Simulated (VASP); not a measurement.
Write the native input for VASP 6.6.1 that does the following.

```yaml
Task: single point
Functional: PBE
Potentials_or_basis: VASP PAW PBE potentials, release 64 (Li_sv, Zr_sv, O)
Cutoff: 750 eV
k_mesh: 8 × 8 × 8
Occupations: gaussian, width 0.1 eV
Spin: no spin polarisation
Dipole_correction: no
Further_INCAR_settings: ALGO = Normal; EDIFF = 1e-06; NBANDS = 22
```

The structure of Li3ZrO lies in POSCAR:

```
Li3ZrO
1.0
    4.0798021429      0.0000000000      0.0397227861
    0.0000000000      4.2145674573      0.0000000000
   -0.0487748873      0.0000000000      4.5564736656
Li Zr O
3 1 1
Direct
    0.0000000000      0.0000000000      0.5000000000
    0.0000000000      0.5000000000      0.0000000000
    0.5000000000      0.0000000000      0.0000000000
    0.5000000000      0.5000000000      0.5000000000
    0.5000000000      0.0000000000      0.5000000000
```

The cell was generated, and may not be a known phase.

The input as run:

INCAR

```
PREC = Accurate ; ENCUT = 750
EDIFF = 1E-6 ; ISMEAR = 0
SIGMA = 0.1 ; LREAL = F
LASPH = T ; NELM = 120
ALGO = Normal ; ISIF = 2
LWAVE = F ; LCHARG = F
GGA = PE ; NBANDS = 22
GGA_COMPAT = F
```

KPOINTS

```
regular mesh
0
Gamma
  8 8 8
```

Potentials or basis: VASP PAW PBE potentials, release 64 (Li_sv, Zr_sv, O).

Run with:

```bash
$ cat potpaw_PBE.64/Li_sv/POTCAR potpaw_PBE.64/Zr_sv/POTCAR potpaw_PBE.64/O/POTCAR > POTCAR
$ mpirun -np 1 vasp_std > vasp.out
```

It gave:

| Property | Result |
| --- | --- |
| Pressure | -0.1 GPa |
| Band gap on the k mesh | zero (an odd number of electrons rules out a gap without spin polarisation) |

Wall time 8.5 min on 1 thread of Oxide Virtual Turin-like Processor, on a shared host, peak memory 0.55 GiB.
